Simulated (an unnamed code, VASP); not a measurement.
This is a calculation of ZnS for VASP 6.6.1.

POSCAR

```
ZnS
1.0
    0.0000000000      2.6838652254      2.6838652254
    2.6838652254      0.0000000000      2.6838652254
    2.6838652254      2.6838652254      0.0000000000
Zn S
1 1
Direct
    0.7500000000      0.7500000000      0.7500000000
    0.0000000000      0.0000000000      0.0000000000
```

Contents of INCAR.step1:

```
SYSTEM = ZnS
  PREC = Accurate
  ENCUT = 520
  EDIFF = 1E-5
  ISMEAR = -1
  SIGMA = 0.05
  LREAL = .FALSE.
  LASPH = .TRUE.
  NELM = 80
  ALGO = Normal
  ISIF = 2
  LWAVE = .TRUE.
  LCHARG = .FALSE.
  GGA = PE
  NBANDS = 16
```

INCAR.step2

```
SYSTEM = ZnS
  PREC = Accurate
  ENCUT = 520
  EDIFF = 1E-6
  ISMEAR = -1
  SIGMA = 0.05
  LREAL = .FALSE.
  LASPH = .TRUE.
  NELM = 80
  ALGO = Normal
  ISIF = 2
  LWAVE = .FALSE.
  LCHARG = .FALSE.
  GGA = B3
  LHFCALC = .TRUE.
  AEXX = 0.2
  AGGAX = 0.72
  AGGAC = 0.81
  ALDAC = 0.19
  PRECFOCK = Normal
  ISTART = 1
  NBANDS = 16
```

Contents of KPOINTS:

```
Automatic mesh
0
G
  5 5 5
  0 0 0
```

Potentials or basis: VASP PAW PBE potentials, release 64 (Zn, S).

Command:

```sh
$ cat potpaw_PBE.64/Zn/POTCAR potpaw_PBE.64/S/POTCAR > POTCAR
$ cp INCAR.step1 INCAR
$ mpirun -np 1 vasp_std > vasp.out
$ cp INCAR.step2 INCAR
$ mpirun -np 1 vasp_std > vasp.out
```

Set up the same calculation for the unnamed code. Potentials there: unnamed-code PAW.

As run (the cutoff follows the program's own potentials):

Contents of input.yaml:

```yaml
crystal:
  lattice:
    - [0.0, 2.6838652254, 2.6838652254]
    - [2.6838652254, 0.0, 2.6838652254]
    - [2.6838652254, 2.6838652254, 0.0]
  atoms:
    - { symbol: Zn, position: [0.75, 0.75, 0.75] }
    - { symbol: S, position: [0.0, 0.0, 0.0] }
hamiltonian:
  xc: b3lyp
  pseudopotentials: { kind: paw }
kpoints:
  mp_grid: { grid: [5, 5, 5] }
scf:
  occupations: { method: fermi_dirac, width: 0.05 }
output:
  forces: true
  stress: true
  eigenvalues: true
```

Potentials or basis: unnamed-code PAW.

The run is started by

```console
$ dft run input.yaml --threads 2 --pin off --max-ram 5632MiB --backend cpu --events-out ev --progress --plain --runs-dir out
```

Both were run:

|  | VASP | unnamed code | unnamed code less VASP |
| --- | --- | --- | --- |
| gap on the k mesh at the Fermi level (eV) | 3.76 | 3.72 | -0.044 |
| least direct gap on the mesh (eV) | 3.76 | 3.72 | -0.044 |
| pressure (GPa) | 5.4 | 5.7 | +0.30 |

VASP's potentials were made for PBE, not for B3LYP.

Noted on the unnamed code's run: odd divisions of the mesh miss points on the zone boundary, where band edges often lie, so the gap on the mesh can be too wide.

Cost of the runs:

- unnamed code: 7.6 s of wall time on 2 threads of an Intel Xeon Platinum 8488C (Sapphire Rapids), started by `dft run input.yaml --threads 2 --pin off --max-ram 5632MiB --backend cpu --events-out ev --progress --plain --runs-dir out`.

Each run was timed once on a shared host, so it is rough. A run may also have computed things that aren't shown. The unnamed code was a development build. These times show the scale of the cost.
